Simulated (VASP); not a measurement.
# Zr3AlN3: single point with PBE

Crystal: Zr3AlN3.

```xyz
7
Lattice="4.3867 0.0000 0.0000 0.0000 4.3867 0.0000 0.0000 0.0000 7.5176" Properties=species:S:1:pos:R:3 pbc="T T T"
Zr    2.1933    0.0000    0.7408
Zr    0.0000    2.1933    0.7408
Zr    2.1933    2.1933    3.0995
Al    2.1933    2.1933    5.9635
N     2.1933    0.0000    2.6658
N     0.0000    2.1933    2.6658
N     2.1933    2.1933    0.3905
```

The cell was generated, and may not be a known phase.

```json
{"Program": "VASP 6.6.1", "Task": "single point", "Functional": "PBE", "Potentials or basis": "VASP PAW PBE potentials, release 64 (Zr_sv, Al, N)", "Cutoff": "600 eV", "k mesh": "3 × 3 × 2", "Occupations": "gaussian, width 0.15 eV", "Spin": "no spin polarisation"}
```

* Pressure: 0.0 GPa
* Largest force: 0.087 eV/Å
* Band gap on the k mesh: zero (bands 27 and 28 overlap by 0.20 eV)

Forces in eV/Å, atoms in the order of the input:
```
Zr   0.000  0.000 -0.087
Zr   0.000  0.000 -0.087
Zr   0.000  0.000  0.019
Al   0.000  0.000  0.077
N    0.000  0.000  0.056
N    0.000  0.000  0.056
N    0.000  0.000 -0.033
```

Stress tensor (GPa, compression positive):
```
-0.12  0.00  0.00
 0.00 -0.12  0.00
 0.00  0.00  0.12
```

Levels at points of the mesh, in eV from the Fermi level:
| k point | band 25 | band 26 | band 27 | band 28 | band 29 | band 30 |
| --- | --- | --- | --- | --- | --- | --- |
| (0.00, 0.00, 0.00) | -1.36 | -1.18 | -1.18 | 1.34 | 1.34 | 1.66 |
| (0.00, 0.00, 0.50) | -1.35 | -1.18 | -1.18 | 0.89 | 1.88 | 1.88 |

Wall time 44 s on 1 thread of Intel(R) Xeon(R) Processor (Emerald Rapids), with other jobs on the host, peak memory 0.27 GiB.

Caveat: the k points lie up to 0.48 Å⁻¹ apart.
